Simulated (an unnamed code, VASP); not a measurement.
Two plane-wave programs on TaInS3

INCAR

```
SYSTEM = TaInS3
  PREC = Accurate
  ENCUT = 600
  EDIFF = 1E-6
  ISMEAR = 0
  SIGMA = 0.1
  LREAL = .False.
  LASPH = .True.
  NELM = 80
  ALGO = Normal
  ISIF = 3
  LWAVE = .False.
  LCHARG = .False.
  GGA = PE
  IBRION = 2
  NSW = 90
  EDIFFG = -0.04
```

The input KPOINTS:

```
Automatic mesh
0
Gamma
  4 4 4
  0 0 0
```

Contents of POSCAR:

```
TaInS3
1.0
   -3.3376479900      3.3376479900      4.7201470500
    3.3376479900     -3.3376479900      4.7201470500
    3.3376479900      3.3376479900     -4.7201470500
Ta In S
2 2 6
Direct
    0.5000000000      0.5000000000      0.0000000000
    0.0000000000      0.0000000000      0.0000000000
    0.7500000000      0.2500000000      0.5000000000
    0.2500000000      0.7500000000      0.5000000000
    0.2863496800      0.7863496800      0.0726993500
    0.7863496800      0.7136503200      0.5000000000
    0.7500000000      0.7500000000      0.0000000000
    0.7136503200      0.2136503200      0.9273006500
    0.2136503200      0.2863496800      0.5000000000
    0.2500000000      0.2500000000      0.0000000000
```

Input for the unnamed code:

```yaml
crystal:
  lattice:
    - [-3.33764799, 3.33764799, 4.72014705]
    - [3.33764799, -3.33764799, 4.72014705]
    - [3.33764799, 3.33764799, -4.72014705]
  atoms:
    - { symbol: Ta, position: [0.5, 0.5, 0.0] }
    - { symbol: Ta, position: [0.0, 0.0, 0.0] }
    - { symbol: In, position: [0.75, 0.25, 0.5] }
    - { symbol: In, position: [0.25, 0.75, 0.5] }
    - { symbol: S, position: [0.28634968, 0.78634968, 0.07269935] }
    - { symbol: S, position: [0.78634968, 0.71365032, 0.5] }
    - { symbol: S, position: [0.75, 0.75, 0.0] }
    - { symbol: S, position: [0.71365032, 0.21365032, 0.92730065] }
    - { symbol: S, position: [0.21365032, 0.28634968, 0.5] }
    - { symbol: S, position: [0.25, 0.25, 0.0] }
basis:
  ecutwfc: 420
kpoints:
  mp_grid: { grid: [4, 4, 4] }
hamiltonian:
  xc: pbe
scf:
  occupations: { method: gaussian, width: 0.1 }
  lower_state_search: "off"
output:
  forces: true
  stress: true
  eigenvalues: true
relax:
  adjacent_minimum: "off"
  f_tol: 0.04
  max_steps: 70
  cell: { stress_tol: 0.4 }
```

Alike in both runs: task relaxation of cell and atoms; functional PBE; k mesh 4 × 4 × 4; occupations gaussian, width 0.1 eV; no spin polarisation.

|  | VASP | unnamed code |
| --- | --- | --- |
| version | VASP 6.6.1 | unnamed code |
| potentials or method | VASP PAW PBE potentials, release 64 (Ta_pv, In_d, S) | scalar-relativistic, plane waves, PAW |
| plane-wave cutoff (eV) | 600 | 420 |
| valence electrons in the cell | 84 | 88 |

VASP gave:

- gap on the k mesh at the Fermi level, each at its own relaxed structure (eV): none
- relaxed volume (Å³/atom): 21.67
- relaxed length of the cell vector where the two differ most in proportion (Å): 6.804

Q: Estimate the unnamed code's values.

A: gap on the k mesh at the Fermi level, each at its own relaxed structure (eV): none; relaxed volume (Å³/atom): 21.77; relaxed length of the cell vector where the two differ most in proportion (Å): 6.814.

A gap of «none» marks a metal or a gap that the smearing closes. VASP's potentials hold 84 valence electrons a cell and the unnamed code's 88, so a difference there can come from the potentials and not from the codes.

Spin-orbit coupling is off throughout.

Run times:

|  | unnamed code | VASP |
| --- | --- | --- |
| wall time | 142 s | not given |
| run on | 1 thread | 1 core |
| processor | Intel Xeon at 2.5 GHz (Skylake/Cascade Lake) | Intel Xeon 6975P-C (Granite Rapids) |
| launch command | `dft run input.yaml --threads 1 --pin off --max-ram 2560MiB --backend cpu --events-out ev --progress --plain --runs-dir out` | `mpirun -np 1 vasp_std > vasp.out` |

Each time is that of a single run on a shared host, so it is rough. The unnamed code's time covers its whole relaxation, of 6 steps. The unnamed code was a development build. These times show the scale of the cost.
